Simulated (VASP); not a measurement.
**Nb2PdSe4: single point with PBE**

The system is Nb2PdSe4.

```
Nb Pd Se
1.0
     3.76091    0.00000    0.00000
    -1.88046    3.25705    0.00000
     0.00000    0.00000   13.55621
Nb Pd Se
2 1 4
Direct
  0.66667 0.33333 0.71598
  0.33333 0.66667 0.28402
  0.00000 0.00000 0.00000
  0.66667 0.33333 0.89553
  0.33333 0.66667 0.10447
  0.66667 0.33333 0.38013
  0.33333 0.66667 0.61987
```

The cell was generated, and may not be a known phase.

```
Program                : VASP 6.6.1
Task                   : single point
Functional             : PBE
Potentials or basis    : VASP PAW PBE potentials, release 64 (Nb_sv, Pd, Se)
Cutoff                 : 500 eV
k mesh                 : 4 × 4 × 1
Occupations            : gaussian, width 0.15 eV
Spin                   : no spin polarisation
Dipole correction      : no
Further INCAR settings : ALGO = Normal; EDIFF = 1e-06; NBANDS = 39
```

```json
{
  "Pressure": "0.0 GPa",
  "Largest force": "0.013 eV/Å",
  "Band gap on the k mesh": "zero (bands 30 and 31 overlap by 0.83 eV)"
}
```

Forces in eV/Å, atoms in the order of the input:
```
Nb   0.000  0.000  0.013
Nb   0.000  0.000 -0.013
Pd   0.000  0.000  0.000
Se   0.000  0.000 -0.007
Se   0.000  0.000  0.007
Se   0.000  0.000  0.007
Se   0.000  0.000 -0.007
```

Levels at points of the mesh, in eV from the Fermi level:
```tsv
k point	band 27	band 28	band 29	band 30	band 31	band 32
(0.00, 0.00, 0.00)	-1.25	-0.25	-0.25	0.60	0.60	0.98
(0.50, 0.00, 0.00)	-2.06	-0.63	-0.02	0.32	0.36	0.57
```

Wall time 53 s on 1 thread of Intel Xeon 8481C (shared host), peak memory 0.27 GiB.

Caveat: the k points lie up to 0.48 Å⁻¹ apart, too coarse for converged energies and pressures of a metal; this functional lacks dispersion, which binds layers or chains, so the pressure and a relaxed spacing across them are unreliable.
